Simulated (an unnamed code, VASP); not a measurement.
## Lu in VASP and in the unnamed code

Contents of POSCAR:

```
Lu
1.0
    5.2004171762      0.0000000000      0.0000000000
   -2.6002085881      4.5036933849      0.0000000000
    0.0000000000      0.0000000000      3.2573879831
Lu
3
Direct
    0.0000000000      0.0000000000      0.0000000000
    0.3333333333      0.6666666667      0.5000000000
    0.6666666667      0.3333333333      0.5000000000
```

The input INCAR.step1:

```
SYSTEM = Lu
PREC = Accurate ; ENCUT = 520
ISMEAR = -1 ; SIGMA = 0.1
LREAL = .False. ; LASPH = .True.
NELM = 100 ; NBANDS = 44
GGA = PE ; ALGO = Normal
EDIFF = 1E-4 ; LWAVE = .True.
LCHARG = .False.
```

File INCAR.step2:

```
SYSTEM = Lu
PREC = Accurate ; ENCUT = 520
EDIFF = 1E-6 ; ISMEAR = -1
SIGMA = 0.1 ; LREAL = .False.
LASPH = .True. ; NELM = 100
ALGO = Normal ; ISIF = 2
LWAVE = .False. ; LCHARG = .False.
METAGGA = R2SCAN ; LMIXTAU = .True.
NBANDS = 44 ; ISTART = 1
```

Contents of KPOINTS:

```
Automatic mesh
0
Gamma
  8 8 11
  0 0 0
```

Input for the unnamed code:

```yaml
crystal:
  lattice:
    - [5.2004171762, 0.0, 0.0]
    - [-2.6002085881, 4.5036933849, 0.0]
    - [0.0, 0.0, 3.2573879831]
  atoms:
    - { symbol: Lu, position: [0.0, 0.0, 0.0] }
    - { symbol: Lu, position: [0.3333333333, 0.6666666667, 0.5] }
    - { symbol: Lu, position: [0.6666666667, 0.3333333333, 0.5] }
hamiltonian:
  xc: r2scan
  pseudopotentials:
    kind: paw
    paw:
      Lu: "pseudopotentials/Lu.paw"
basis:
  ecutwfc: 500
  fft_grid_basis: typed
kpoints:
  mp_grid: { grid: [8, 8, 11], shift: [0, 0, 0] }
magnetization:
  spin_polarized: false
scf:
  occupations: { method: fermi_dirac, width: 0.1 }
  lower_state_search: "off"
output:
  stress: true
  write_density: true
  write_potential: true
  elf: true
  volumetric_format: npy
```

Alike in both runs: task single point; functional r2SCAN; k mesh 8 × 8 × 11; occupations fermi-dirac, width 0.1 eV; no spin polarisation.

|  | VASP | unnamed code |
| --- | --- | --- |
| version | VASP 6.6.1 | unnamed code |
| potentials or method | VASP PAW PBE potentials, release 64 (Lu) | plane waves (500 eV) with PAW, scalar-relativistic |
| plane-wave cutoff (eV) | 520 | 500 |
| valence electrons in the cell | 75 | 75 |

VASP gave:

- pressure (GPa): 7.6
- traceless stress, the component that is largest in VASP (GPa): -0.13

Question: What did the unnamed code give for the same quantities?

Answer: Pressure (GPa): 7.1; traceless stress, the component that is largest in VASP (GPa): -0.10.

VASP's potentials were made for PBE, not for r2SCAN. The functional is the same, so the differences come from potentials, cutoffs and numerics.

Neither program's run includes spin-orbit coupling.

Cost of the runs:

- unnamed code: 57 s of wall time on 1 thread of an Intel Xeon Platinum 8259CL (Skylake/Cascade Lake), started by `dft run input.yaml --threads 1 --pin off --max-ram 3584MiB --backend cpu --events-out ev --progress --plain --runs-dir out`.

Each time is that of a single run on a shared host, so it is rough. A time includes anything else that the run computed. The unnamed code was a development build. These times show the scale of the cost.
